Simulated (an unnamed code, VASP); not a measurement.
# Two plane-wave programs on AlN

The input INCAR:

```
SYSTEM = AlN
ALGO = Normal ; EDIFF = 1E-6
ENCUT = 520 ; GGA = PE
ISIF = 2 ; ISMEAR = 0
ISPIN = 2 ; LASPH = .TRUE.
LCHARG = .FALSE. ; LORBIT = 11
LREAL = .FALSE. ; LWAVE = .FALSE.
MAGMOM = 0 0 0 0 1 1 1 1 ; NBANDS = 30
NELM = 150 ; PREC = Accurate
SIGMA = 0.1
```

Contents of KPOINTS:

```
k-points
0
G
  4 4 4
  0 0 0
```

Contents of POSCAR:

```
AlN
1.0
   -2.8843183850      2.8843183850      2.4842419478
    2.8843183850     -2.8843183850      2.4842419478
    2.8843183850      2.8843183850     -2.4842419478
Al N
4 4
Direct
    0.4938329137      0.4938329137      0.4062623730
    0.0875705407      0.0875705407      0.5937376270
    0.5061670863      0.9124294593      0.0000000000
    0.9124294593      0.5061670863      0.0000000000
    0.0000000000      0.3063521491      0.3063521491
    0.0000000000      0.6936478509      0.6936478509
    0.3063521491      0.0000000000      0.3063521491
    0.6936478509      0.0000000000      0.6936478509
```

Input for the unnamed code:

```yaml
crystal:
  lattice:
    - [-2.884318385, 2.884318385, 2.4842419478]
    - [2.884318385, -2.884318385, 2.4842419478]
    - [2.884318385, 2.884318385, -2.4842419478]
  atoms:
    - { symbol: Al, position: [0.4938329137, 0.4938329137, 0.406262373] }
    - { symbol: Al, position: [0.0875705407, 0.0875705407, 0.593737627] }
    - { symbol: Al, position: [0.5061670863, 0.9124294593, 0.0] }
    - { symbol: Al, position: [0.9124294593, 0.5061670863, 0.0] }
    - { symbol: "N", position: [0.0, 0.3063521491, 0.3063521491], spin: 1.0 }
    - { symbol: "N", position: [0.0, 0.6936478509, 0.6936478509], spin: 1.0 }
    - { symbol: "N", position: [0.3063521491, 0.0, 0.3063521491], spin: 1.0 }
    - { symbol: "N", position: [0.6936478509, 0.0, 0.6936478509], spin: 1.0 }
basis:
  ecutwfc: 420
kpoints:
  mp_grid: { grid: [4, 4, 4] }
hamiltonian:
  xc: pbe
scf:
  occupations: { method: gaussian, width: 0.1 }
  lower_state_search: "off"
output:
  forces: true
  stress: true
  eigenvalues: true
  populations: true
magnetization:
  spin_polarized: true
```

Alike in both runs: task single point; functional PBE; k mesh 4 × 4 × 4; occupations gaussian, width 0.1 eV; collinear spin.

|  | VASP | unnamed code |
| --- | --- | --- |
| version | VASP 6.6.1 | unnamed code |
| potentials or method | VASP PAW PBE potentials, release 64 (Al, N) | scalar-relativistic, plane waves, PAW |
| plane-wave cutoff (eV) | 520 | 420 |
| valence electrons in the cell | 32 | 32 |

```tsv
	VASP	unnamed code	unnamed code less VASP
gap on the k mesh at the Fermi level (eV)	none	none	-
pressure (GPa)	0.2	0.4	+0.20
traceless stress, the component that is largest in VASP (GPa)	-0.43	-0.38	+0.053
rms of the force components (eV/Å)	0.011	0.011	-0.0001
net moment per atom (μB)	0.06	0.06	-0.001
size of the moment on the site where the two differ most (μB)	0.08	0.09	+0.006
```

Site moments also hang on the region over which each program counts them. Atom by atom the forces differ by 0.002 eV/Å (rms over components). A gap of «none» marks a metal or a gap that the smearing closes. With one functional, cell and mesh, what is left measures potentials, basis and numerics.

The k mesh is coarse, so the values compare programs but aren't converged.

How long it took:

|  | unnamed code | VASP |
| --- | --- | --- |
| wall time | 8.6 s | not given |
| run on | 1 thread | 1 core |
| processor | Intel Xeon at 2.7 GHz | Intel Xeon Platinum 8259CL (Skylake/Cascade Lake) |
| launch command | `dft run input.yaml --threads 1 --pin off --max-ram 2560MiB --backend cpu --events-out ev --progress --plain --runs-dir out` | `mpirun -np 1 vasp_std > vasp.out` |

Each time is that of a single run on a host shared with other jobs, which can slow it. A time includes anything else that the run computed. The unnamed code was a development build.
